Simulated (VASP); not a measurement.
# MnSe (Pm-3m) in VASP: single point with LDA+U

Aim: the single point of MnSe with LDA+U.

All numbers are computed with VASP 6.6.1; they aren't measurements. Logs are shortened: lines on timing, memory, paths and dates and some standing lists are left out, and cuts for length are marked.

## (1) The cell of the first run

The structure is cubic, space group Pm-3m (No. 221). Conventional cell: a = 3.367 Å, b = 3.367 Å, c = 3.367 Å, α = 90.00°, β = 90.00°, γ = 90.00°. Within 3.8 Å of Mn (site symmetry m-3m) lie 8 Se at 2.92 Å and 6 Mn at 3.37 Å. Se (site symmetry m-3m) has 8 Mn at 2.92 Å and 6 Se at 3.37 Å within 3.8 Å.

## (2) Single point, LDA+U, collinear spin, ferromagnetic start

File INCAR:

```
SYSTEM = MnSe
PREC = Accurate
ENCUT = 500
EDIFF = 1E-6
ISMEAR = 0
SIGMA = 0.05
LREAL = .False.
LASPH = .True.
NELM = 200
ALGO = Normal
ISIF = 2
LWAVE = .False.
LCHARG = .True.
ISPIN = 2
MAGMOM = 5.02 0.04
LORBIT = 11
LMAXMIX = 4
LDAU = .True.
LDAUTYPE = 2
LDAUL = 2 -1
LDAUU = 4 0
LDAUJ = 0 0
LDAUPRINT = 1
GGA = CA
LELF = .True.
LVHAR = .True.
NBANDS = 20
GGA_COMPAT = .False.
```

File KPOINTS:

```
Automatic mesh
0
Gamma
  6 6 6
  0 0 0
```

File POSCAR:

```
MnSe
1.0
    3.3674493900      0.0000000000      0.0000000000
    0.0000000000      3.3674493900      0.0000000000
    0.0000000000      0.0000000000      3.3674493900
Mn Se
1 1
Direct
    0.0000000000      0.0000000000      0.0000000000
    0.5000000000      0.5000000000      0.5000000000
```

Potentials or basis: VASP PAW LDA potentials, release 64 (Mn_pv, Se).

Launch:

```console
$ cat potpaw_LDA.64/Mn_pv/POTCAR potpaw_LDA.64/Se/POTCAR > POTCAR
$ mpirun -np 1 vasp_std > vasp.out
```

OUTCAR:

```text
SYSTEM = MnSe
   PREC = Accurate
   ENCUT = 500
   EDIFF = 1E-6
   ISMEAR = 0
   LREAL = .False.
   LASPH = .True.
   NELM = 200
   ISIF = 2
   ISPIN = 2
   LORBIT = 11
   GGA = CA

 ion  position               nearest neighbor table
   1  0.000  0.000  0.000-   2 2.92   2 2.92   2 2.92   2 2.92   2 2.92   2 2.92   2 2.92   2 2.92

   2  0.500  0.500  0.500-   1 2.92   1 2.92   1 2.92   1 2.92   1 2.92   1 2.92   1 2.92   1 2.92

  LATTYP: Found a simple cubic cell.
 ALAT       =     3.3674493900

  Lattice vectors:

 A1 = (   3.3674493900,   0.0000000000,   0.0000000000)
 A2 = (   0.0000000000,   3.3674493900,   0.0000000000)
 A3 = (   0.0000000000,   0.0000000000,   3.3674493900)

Analysis of symmetry for initial positions (statically):
=====================================================================
 Subroutine PRICEL returns:
 Original cell was already a primitive cell.

 Routine SETGRP: Setting up the symmetry group for a
 simple cubic supercell.

 Subroutine GETGRP returns: Found 48 space group operations
 (whereof 48 operations were pure point group operations)
 out of a pool of 48 trial point group operations.

The static configuration has the point symmetry O_h .

Analysis of symmetry for dynamics (positions and initial velocities):
=====================================================================
 Subroutine PRICEL returns:
 Original cell was already a primitive cell.

 Routine SETGRP: Setting up the symmetry group for a
 simple cubic supercell.

 Subroutine GETGRP returns: Found 48 space group operations
 (whereof 48 operations were pure point group operations)
 out of a pool of 48 trial point group operations.

The dynamic configuration has the point symmetry O_h .

Analysis of structural, dynamic, and magnetic symmetry:
=====================================================================
 Subroutine PRICEL returns:
 Original cell was already a primitive cell.

 Routine SETGRP: Setting up the symmetry group for a
 simple cubic supercell.

 Subroutine GETGRP returns: Found 48 space group operations
 (whereof 48 operations were pure point group operations)
 out of a pool of 48 trial point group operations.

The overall configuration has the point symmetry O_h .

[... 163 lines left out ...]
  o =  0.9271  v =  0.0000 -0.0000  0.0010 -0.0000  1.0000  0.0000  0.0000  0.0000  0.0000  0.0000      0.0000  0.0000  0.0000  0.0000  0.0000  0.0000  0.0000  0.0000  0.0000  0.0000
  o =  0.9271  v =  0.0000  0.0000  1.0000  0.0000 -0.0010  0.0000  0.0000  0.0000  0.0000  0.0000      0.0000  0.0000  0.0000  0.0000  0.0000  0.0000  0.0000  0.0000  0.0000  0.0000
  o =  0.9406  v =  0.0000  0.1275  0.0000 -0.9918 -0.0000  0.0000  0.0000  0.0000  0.0000  0.0000      0.0000  0.0000  0.0000  0.0000  0.0000  0.0000  0.0000  0.0000  0.0000  0.0000
  o =  0.9406  v =  0.0000 -0.9918  0.0000 -0.1275 -0.0000  0.0000  0.0000  0.0000  0.0000  0.0000      0.0000  0.0000  0.0000  0.0000  0.0000  0.0000  0.0000  0.0000  0.0000  0.0000
  o =  0.9406  v =  1.0000  0.0000  0.0000  0.0000  0.0000  0.0000  0.0000  0.0000  0.0000  0.0000      0.0000  0.0000  0.0000  0.0000  0.0000  0.0000  0.0000  0.0000  0.0000  0.0000

 number of electron      18.9999992 magnetization       4.7716738

 Free energy of the ion-electron system (eV)
  ---------------------------------------------------
  ext. energy  EPLUGINS =         0.00000000
  ---------------------------------------------------
  free energy    TOTEN  =       -11.83496066 eV

  energy without entropy =      -11.83306666  energy(sigma->0) =      -11.83401366

 E-fermi :   6.5077     XC(G=0): -10.9931

 val. band max:        6.4719933789   @ k =   0.3333   0.3333   0.0000
 cond. band min:       6.5288885081   @ k =   0.5000   0.3333   0.1667
 fundamental gap:      0.0568951291
 Fermi energy:         6.5077211927

 spin component 1

 k-point     1 :       0.0000    0.0000    0.0000
  band No.  band energies     occupation
      1     -44.4091      1.00000
      2     -44.4091      1.00000
      3     -44.4091      1.00000
      4      -8.3305      1.00000
      5       0.6587      1.00000
      6       0.6587      1.00000
[... 436 lines left out ...]
      6      -0.2960      1.00000
[... 12 lines left out ...]
     19      24.6756      0.00000
     20      26.6604      0.00000
 Fermi energy:         6.5077211927

 spin component 2

 k-point     1 :       0.0000    0.0000    0.0000
  band No.  band energies     occupation
      1     -40.0103      1.00000
      2     -40.0103      1.00000
      3     -40.0103      1.00000
      4      -8.1649      1.00000
      5       5.0755      1.00000
      6       5.0755      1.00000
[... 449 lines left out ...]
     19      25.5470      0.00000
     20      26.7100      0.00000

------------------------ aborting loop because EDIFF is reached ----------------------------------------

  FORCE on cell =-STRESS in cart. coord.  units (eV):
  Direction    XX          YY          ZZ          XY          YZ          ZX
  --------------------------------------------------------------------------------------
  -------------------------------------------------------------------------------------
  Total       -0.6736226     -0.6736226     -0.6736226     -0.0000000     -0.0000000      0.0000000
  in kB      -28.2633746    -28.2633746    -28.2633746     -0.0000000     -0.0000000      0.0000000
  external PRESSURE =     -28.2633746 kB  Pullay stress =       0.0000000 kB

 VOLUME and BASIS-vectors are now :
 -----------------------------------------------------------------------------
  energy-cutoff  :      500.00
  volume of cell :       38.19
      direct lattice vectors                 reciprocal lattice vectors
     3.367449390  0.000000000  0.000000000     0.296960662  0.000000000  0.000000000
     0.000000000  3.367449390  0.000000000     0.000000000  0.296960662  0.000000000
     0.000000000  0.000000000  3.367449390     0.000000000  0.000000000  0.296960662

 POSITION                                       TOTAL-FORCE (eV/Angst)
 -----------------------------------------------------------------------------------
      0.00000      0.00000      0.00000         0.000000      0.000000      0.000000
      1.68372      1.68372      1.68372         0.000000      0.000000      0.000000
 -----------------------------------------------------------------------------------
    total drift:                               -0.000000      0.000000     -0.000000

  FREE ENERGIE OF THE ION-ELECTRON SYSTEM (eV)
  ---------------------------------------------------
  free  energy   TOTEN  =       -11.8349606556 eV

  energy  without entropy=      -11.8330666566  energy(sigma->0) =      -11.83401366

 total charge

# of ion       s       p       d       tot
------------------------------------------
    1        0.226   6.134   4.904  11.264
    2        1.481   2.340   0.033   3.854
--------------------------------------------------
tot          1.707   8.474   4.937  15.118

 magnetization (x)

# of ion       s       p       d       tot
------------------------------------------
    1        0.027   0.026   4.421   4.473
    2        0.018   0.011   0.004   0.033
--------------------------------------------------
tot          0.044   0.037   4.425   4.506
```

OSZICAR:

```text
N       E                     dE             d eps       ncg     rms          rms(c)
DAV:   1     0.150347758524E+03    0.15035E+03   -0.99188E+03  1608   0.933E+02
DAV:   2    -0.454677906155E+01   -0.15489E+03   -0.14613E+03  1636   0.273E+02
DAV:   3    -0.118344402158E+02   -0.72877E+01   -0.71275E+01  1864   0.646E+01
DAV:   4    -0.119102075281E+02   -0.75767E-01   -0.75740E-01  1800   0.667E+00
DAV:   5    -0.119111127181E+02   -0.90519E-03   -0.90517E-03  1824   0.752E-01    0.894E+00
DAV:   6    -0.114864807149E+02    0.42463E+00   -0.48957E+00  1792   0.265E+01    0.989E+00
DAV:   7    -0.118196578047E+02   -0.33318E+00   -0.44051E-01  1716   0.707E+00    0.540E+00
DAV:   8    -0.118407549242E+02   -0.21097E-01   -0.73526E-02  1904   0.255E+00    0.266E+00
DAV:   9    -0.118327499156E+02    0.80050E-02   -0.11024E-02  1800   0.119E+00    0.715E-01
DAV:  10    -0.118349657565E+02   -0.22158E-02   -0.95612E-04  1804   0.283E-01    0.148E-01
DAV:  11    -0.118349425569E+02    0.23200E-04   -0.47501E-04  1784   0.123E-01    0.664E-02
DAV:  12    -0.118349594151E+02   -0.16858E-04   -0.80424E-05  1900   0.754E-02    0.467E-02
DAV:  13    -0.118349573694E+02    0.20457E-05   -0.38033E-05  1956   0.698E-02    0.279E-02
DAV:  14    -0.118349608148E+02   -0.34454E-05   -0.36877E-06  1788   0.141E-02    0.115E-02
DAV:  15    -0.118349606556E+02    0.15925E-06   -0.80378E-07  1332   0.762E-03
   1 F= -.11834961E+02 E0= -.11834014E+02  d E =-.189400E-02  mag=     4.7717
```

Wall time 29 s (1 thread of Intel Xeon 8481C, shared host); peak memory 0.16 GiB.

Results:

* Free energy: -11.8350 eV
* Pressure: -2.8 GPa
* Net moment: 4.77 μB per cell
* Site moments: Mn +4.47; Se +0.03 μB
* Valence electrons inside the program's atomic spheres: Mn 11.26; Se 3.85

Eigenvalues of the final occupation matrices:
```tsv
site	spin	trace	eigenvalues
site 1 d	1	4.68	0.93 0.93 0.94 0.94 0.94
site 1 d	2	0.24	0.03 0.03 0.06 0.06 0.06
```

Caveat: a cell with one magnetic atom can't hold antiferromagnetic order, which such compounds often take.
